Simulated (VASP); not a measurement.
# MgS (Fm-3m) in VASP: single point with PBE0

Aim: the single point of MgS with PBE0.

All numbers are computed with VASP 6.6.1; they aren't measurements. Logs are shortened: lines on timing, memory, paths and dates and some standing lists are left out, and cuts for length are marked.

## Step 1: The cell of the first run

The structure is cubic, space group Fm-3m (No. 225). Conventional cell: a = 5.305 Å, b = 5.305 Å, c = 5.305 Å, α = 90.00°, β = 90.00°, γ = 90.00°. Within 3.5 Å of S (site symmetry m-3m) lie 6 Mg at 2.65 Å. Mg (site symmetry m-3m) has 6 S at 2.65 Å within 3.5 Å.

## Step 2: Single point, PBE0

File POSCAR:

```
MgS
1.0
    0.0000000000      2.6526756995      2.6526756995
    2.6526756995      0.0000000000      2.6526756995
    2.6526756995      2.6526756995      0.0000000000
S Mg
1 1
Direct
    0.5000000000      0.5000000000      0.5000000000
    0.0000000000      0.0000000000      0.0000000000
```

File INCAR.step1:

```
PREC = Accurate
ENCUT = 520
EDIFF = 1E-5
ISMEAR = -1
SIGMA = 0.05
LREAL = F
LASPH = T
NELM = 60
ALGO = Normal
ISIF = 2
LWAVE = T
LCHARG = F
NBANDS = 11
GGA = PE
```

File INCAR.step2:

```
PREC = Accurate
ENCUT = 520
EDIFF = 1E-6
ISMEAR = -1
SIGMA = 0.05
LREAL = F
LASPH = T
NELM = 60
ALGO = Normal
ISIF = 2
LWAVE = F
LCHARG = F
GGA = PE
LHFCALC = T
AEXX = 0.25
PRECFOCK = Normal
NBANDS = 11
ISTART = 1
```

File KPOINTS:

```
Automatic mesh
0
Gamma
  6 6 6
```

Potentials or basis: VASP PAW PBE potentials, release 64 (S, Mg).

Launch:

```sh
cat potpaw_PBE.64/S/POTCAR potpaw_PBE.64/Mg/POTCAR > POTCAR
cp INCAR.step1 INCAR
mpirun -np 1 vasp_std > vasp.out
cp INCAR.step2 INCAR
mpirun -np 1 vasp_std > vasp.out
```

OUTCAR:

```text
PREC = Accurate
   ENCUT = 520
   EDIFF = 1E-6
   ISMEAR = -1
   LREAL = F
   LASPH = T
   NELM = 60
   ISIF = 2
   GGA = PE
   LHFCALC = T
   AEXX = 0.25
   PRECFOCK = Normal
   ISTART = 1

 ion  position               nearest neighbor table
   1  0.500  0.500  0.500-   2 2.65   2 2.65   2 2.65   2 2.65   2 2.65   2 2.65
   2  0.000  0.000  0.000-   1 2.65   1 2.65   1 2.65   1 2.65   1 2.65   1 2.65

  LATTYP: Found a face centered cubic cell.
 ALAT       =     5.3053513990

  Lattice vectors:

 A1 = (   0.0000000000,   2.6526756995,   2.6526756995)
 A2 = (   2.6526756995,   0.0000000000,   2.6526756995)
 A3 = (   2.6526756995,   2.6526756995,   0.0000000000)

Analysis of symmetry for initial positions (statically):
=====================================================================
 Subroutine PRICEL returns:
 Original cell was already a primitive cell.

 Routine SETGRP: Setting up the symmetry group for a
 face centered cubic supercell.

 Subroutine GETGRP returns: Found 48 space group operations
 (whereof 48 operations were pure point group operations)
 out of a pool of 48 trial point group operations.

The static configuration has the point symmetry O_h .

Analysis of symmetry for dynamics (positions and initial velocities):
=====================================================================
 Subroutine PRICEL returns:
 Original cell was already a primitive cell.

 Routine SETGRP: Setting up the symmetry group for a
 face centered cubic supercell.

 Subroutine GETGRP returns: Found 48 space group operations
 (whereof 48 operations were pure point group operations)
 out of a pool of 48 trial point group operations.

The dynamic configuration has the point symmetry O_h .

 Subroutine INISYM returns: Found 48 space group operations
 (whereof 48 operations are pure point group operations),
 and found     1 'primitive' translations

----------------------------------------------------------------------------------------

                                     Primitive cell

  volume of cell :      37.3321

  direct lattice vectors                    reciprocal lattice vectors
     0.000000000  2.652675700  2.652675700    -0.188488928  0.188488928  0.188488928
     2.652675700  0.000000000  2.652675700     0.188488928 -0.188488928  0.188488928
     2.652675700  2.652675700  0.000000000     0.188488928  0.188488928 -0.188488928

  length of vectors
     3.751449951  3.751449951  3.751449951     0.326472401  0.326472401  0.326472401

  position of ions in fractional coordinates (direct lattice)
     0.500000000  0.500000000  0.500000000
     0.000000000  0.000000000  0.000000000

  ion indices of the primitive-cell ions
   primitive index   ion index
                 1           1
                 2           2

----------------------------------------------------------------------------------------

 KPOINTS: Automatic mesh

Automatic generation of k-mesh.
 Grid dimensions read from file:
 generate k-points for:    6    6    6

 Generating k-lattice:

  Cartesian coordinates                     Fractional coordinates (reciprocal lattice)
    -0.031414821  0.031414821  0.031414821     0.166666667  0.000000000  0.000000000
     0.031414821 -0.031414821  0.031414821     0.000000000  0.166666667  0.000000000
     0.031414821  0.031414821 -0.031414821     0.000000000  0.000000000  0.166666667

  Length of vectors
     0.054412067  0.054412067  0.054412067

  Shift w.r.t. Gamma in fractional coordinates (k-lattice)
     0.000000000  0.000000000  0.000000000

 Subroutine IBZKPT returns following result:
 ===========================================

 Found     16 irreducible k-points:

 Following reciprocal coordinates:
            Coordinates               Weight
  0.000000  0.000000  0.000000      1.000000
  0.166667  0.000000  0.000000      8.000000
  0.333333  0.000000  0.000000      8.000000
  0.500000  0.000000  0.000000      4.000000
  0.166667  0.166667  0.000000      6.000000
  0.333333  0.166667  0.000000     24.000000
[... 8 lines left out ...]
 -0.333333  0.333333  0.166667     24.000000
 -0.333333  0.500000  0.166667     12.000000
   k-points           NKPTS =     16   k-points in BZ     NKDIM =    216   number of bands    NBANDS=     11
   number of dos      NEDOS =    301   number of ions     NIONS =      2
   total plane-waves  NPLWV =  21952
   dimension x,y,z NGX =    28 NGY =   28 NGZ =   28
   dimension x,y,z NGXF=    56 NGYF=   56 NGZF=   56
   ions per type =               1   1
   NGX,Y,Z   is equivalent  to a cutoff of  12.41, 12.41, 12.41 a.u.
   NGXF,Y,Z  is equivalent  to a cutoff of  24.82, 24.82, 24.82 a.u.
 SYSTEM =  unknown system
   PREC   = accura    normal or accurate (medium, high low for compatibility)
   ISTART =      1    job   : 0-new  1-cont  2-samecut
   ICHARG =      0    charge: 1-file 2-atom 10-const
   ISPIN  =      1    spin polarized calculation?
   LNONCOLLINEAR =      F non collinear calculations
   LSORBIT =      F    spin-orbit coupling
   LASPH  =      T    aspherical Exc in radial PAW
   ENCUT  =  520.0 eV  38.22 Ry    6.18 a.u.   6.98  6.98  6.98*2*pi/ulx,y,z
   NELM   =     60;   NELMIN=  2; NELMDL=  0     # of ELM steps
   EDIFF  = 0.1E-05   stopping-criterion for ELM
   LREAL  =      F    real-space projection
   EDIFFG = 0.1E-04   stopping-criterion for IOM
   NSW    =      0    number of steps for IOM
   IBRION =     -1    ionic relax: 0-MD 1-quasi-New 2-CG
   NFREE  =      0    steps in history (QN), initial steepest desc. (CG)
   ISIF   =      2    stress and relaxation
   ISYM   =      3    0-nonsym 1-usesym 2-fastsym
   POTIM  = 0.5000    time-step for ionic-motion
   TEBEG  =    0.0;   TEEND  =   0.0 temperature during run
   PSTRESS=    0.0 pullay stress
   NELECT =       8.0000    total number of electrons
   NUPDOWN=      -1.0000    fix difference up-down
   EMIN   =  10.00;   EMAX   =-10.00  energy-range for DOS
   EFERMI =   0.00;   METHOD = LEGACY
   ISMEAR =    -1;   SIGMA  =   0.05  broadening in eV -4-tet -1-fermi 0-gaus
   EFERMI_NEDOS =   21; number of points for ismear=-14 and -15
   IALGO  =     38    algorithm
   IMIX   =      1    mixing-type and parameters
     AMIX     =   0.40;   BMIX     =  1.00
     AMIX_MAG =   1.60;   BMIX_MAG =  1.00
  volume/ion in A,a.u.               =      18.67       125.96
  Fermi-wavevector in a.u.,A,eV,Ry     =   0.979664  1.851297 13.058088  0.959742
  Thomas-Fermi vector in A             =   2.110535
   LORBIT       =      0    0 simple, 1 ext, 2 COOP (PROOUT), +10 PAW based schemes
   GGA     = PE    functional components
   LHFCALC =     T    Hartree Fock is set to
   PRECFOCK=normal    Normal, Fast or Accurate (Low or Medium for compatibility)
   ENCUT4O =  -1.0   cutoff for four orbital integrals eV
   NKREDX  =     1    reduce k-point grid by
   NKREDY  =     1    reduce k-point grid by
   NKREDZ  =     1    reduce k-point grid by
   AEXX    =    0.2500 exact exchange contribution
   HFSCREEN=    0.0000 screening length (either q_TF or 0.3 A-1)
   HFSCREENC=   0.0000 screening length for correlation (either q_TF or 0.3 A-1)
   ENCUTFOCK=  -1.0 apply spherical cutoff to Coloumb kernel
   IVDW    =     0    specifies the selected vdW correction
   LEPSILON=     F    determine dielectric tensor
   LRPA    =     F    only Hartree local field effects (RPA)
 non-spin polarized calculation
  energy-cutoff  :      520.00
  volume of cell :       37.33
 maximum number of plane-waves:      1018
  NGX = 24; NGY = 24; NGZ = 24

 number of electron       8.0000001 magnetization

 Free energy of the ion-electron system (eV)
  ---------------------------------------------------
  ext. energy  EPLUGINS =         0.00000000
  ---------------------------------------------------
  free energy    TOTEN  =       -10.41326298 eV

  energy without entropy =      -10.41326298  energy(sigma->0) =      -10.41326298

 E-fermi :   3.2854     XC(G=0):  -7.4682

 val. band max:        2.1885455439   @ k =   0.0000   0.0000   0.0000
 cond. band min:       6.5297871261   @ k =   0.5000   0.5000   0.0000
 fundamental gap:      4.3412415822
 Fermi energy:         3.2853993358

 k-point     1 :       0.0000    0.0000    0.0000
  band No.  band energies     occupation
      1     -11.4886      2.00000
      2       2.1885      2.00000
      3       2.1885      2.00000
      4       2.1885      2.00000
      5       7.2153      0.00000
      6      12.0641      0.00000
      7      12.0641      0.00000
      8      12.0641      0.00000
      9      14.5637      0.00000
     10      14.5637      0.00000
     11      16.4826      0.00000

 k-point     2 :       0.1667    0.0000    0.0000
  band No.  band energies     occupation
      1     -11.2254      2.00000
      2       0.5157      2.00000
      3       2.0240      2.00000
      4       2.0240      2.00000
      5       8.4105      0.00000
      6      11.6529      0.00000
      7      12.3027      0.00000
      8      12.3027      0.00000
      9      13.7712      0.00000
     10      13.7712      0.00000
     11      16.3163      0.00000

 k-point     3 :       0.3333    0.0000    0.0000
  band No.  band energies     occupation
      1     -10.5987      2.00000
      2      -1.7927      2.00000
      3       1.7345      2.00000
      4       1.7345      2.00000
      5       8.5788      0.00000
      6      11.3589      0.00000
      7      11.3589      0.00000
      8      13.1570      0.00000
      9      15.4767      0.00000
     10      15.6661      0.00000
     11      15.6661      0.00000

 k-point     4 :       0.5000    0.0000    0.0000
  band No.  band energies     occupation
      1     -10.2077      2.00000
      2      -2.8089      2.00000
      3       1.6060      2.00000
      4       1.6060      2.00000
      5       8.3631      0.00000
      6      10.9055      0.00000
      7      10.9055      0.00000
      8      13.8975      0.00000
      9      16.1013      0.00000
     10      18.6741      0.00000
     11      18.6741      0.00000

 k-point     5 :       0.1667    0.1667    0.0000
  band No.  band energies     occupation
      1     -11.1399      2.00000
      2       0.6142      2.00000
      3       1.6554      2.00000
      4       1.6554      2.00000
      5       8.9212      0.00000
      6      10.5784      0.00000
      7      11.8892      0.00000
      8      13.1660      0.00000
      9      13.1660      0.00000
     10      15.0355      0.00000
     11      18.0558      0.00000
[... 99 lines left out ...]
 k-point    13 :       0.5000    0.5000    0.0000
  band No.  band energies     occupation
      1      -9.8412      2.00000
      2      -2.1340      2.00000
      3       0.4655      2.00000
      4       0.4655      2.00000
      5       6.5298      0.00000
      6       8.4137      0.00000
      7      15.8725      0.00000
      8      17.1180      0.00000
      9      17.2489      0.00000
     10      17.2489      0.00000
     11      20.1739      0.00000

 k-point    14 :       0.5000    0.3333    0.1667
  band No.  band energies     occupation
      1     -10.1747      2.00000
      2      -1.6189      2.00000
      3      -0.0303      2.00000
      4       0.9609      2.00000
      5       9.1126      0.00000
      6      10.6280      0.00000
      7      11.2147      0.00000
      8      13.8012      0.00000
      9      15.6244      0.00000
     10      18.8331      0.00000
     11      19.4785      0.00000

 k-point    15 :      -0.3333    0.3333    0.1667
  band No.  band energies     occupation
      1      -9.9107      2.00000
      2      -1.8431      2.00000
      3      -0.5731      2.00000
      4       0.6024      2.00000
      5       9.1659      0.00000
      6      10.6357      0.00000
      7      12.6765      0.00000
      8      12.9296      0.00000
      9      16.2525      0.00000
     10      17.8279      0.00000
     11      19.9157      0.00000

 k-point    16 :      -0.3333    0.5000    0.1667
  band No.  band energies     occupation
      1      -9.8107      2.00000
      2      -1.6639      2.00000
      3      -0.4351      2.00000
      4      -0.0424      2.00000
      5       8.1860      0.00000
      6      10.2286      0.00000
      7      13.1332      0.00000
      8      13.7905      0.00000
      9      17.6930      0.00000
     10      19.0267      0.00000
     11      19.5367      0.00000

------------------------ aborting loop because EDIFF is reached ----------------------------------------

  FORCE on cell =-STRESS in cart. coord.  units (eV):
  Direction    XX          YY          ZZ          XY          YZ          ZX
  --------------------------------------------------------------------------------------
  -------------------------------------------------------------------------------------
  Total       -1.1168747     -1.1168747     -1.1168747      0.0000000      0.0000000      0.0000000
  in kB      -47.9327745    -47.9327745    -47.9327745      0.0000000      0.0000000      0.0000000
  external PRESSURE =     -47.9327745 kB  Pullay stress =       0.0000000 kB

 VOLUME and BASIS-vectors are now :
 -----------------------------------------------------------------------------
  energy-cutoff  :      520.00
  volume of cell :       37.33
      direct lattice vectors                 reciprocal lattice vectors
     0.000000000  2.652675700  2.652675700    -0.188488928  0.188488928  0.188488928
     2.652675700  0.000000000  2.652675700     0.188488928 -0.188488928  0.188488928
     2.652675700  2.652675700  0.000000000     0.188488928  0.188488928 -0.188488928

 POSITION                                       TOTAL-FORCE (eV/Angst)
 -----------------------------------------------------------------------------------
      2.65268      2.65268      2.65268        -0.000000     -0.000000      0.000000
      0.00000      0.00000      0.00000         0.000000      0.000000     -0.000000
 -----------------------------------------------------------------------------------
    total drift:                                0.000000      0.000000      0.000000

  FREE ENERGIE OF THE ION-ELECTRON SYSTEM (eV)
  ---------------------------------------------------
  free  energy   TOTEN  =       -10.4132629802 eV

  energy  without entropy=      -10.4132629802  energy(sigma->0) =      -10.41326298
```

Wall time 6.4 min (1 thread of Intel Xeon 6975P-C (Granite Rapids), shared host); peak memory 0.17 GiB.

Results:

```yaml
Free_energy: -10.4133 eV
Pressure: -4.8 GPa
Band_gap_on_the_k_mesh: 4.34 eV (least direct gap 5.03 eV)
```

Caveat: the cell stands under tension; the PAW data sets were made with another functional, which shifts forces and pressure a little. A k mesh can miss the band edges.
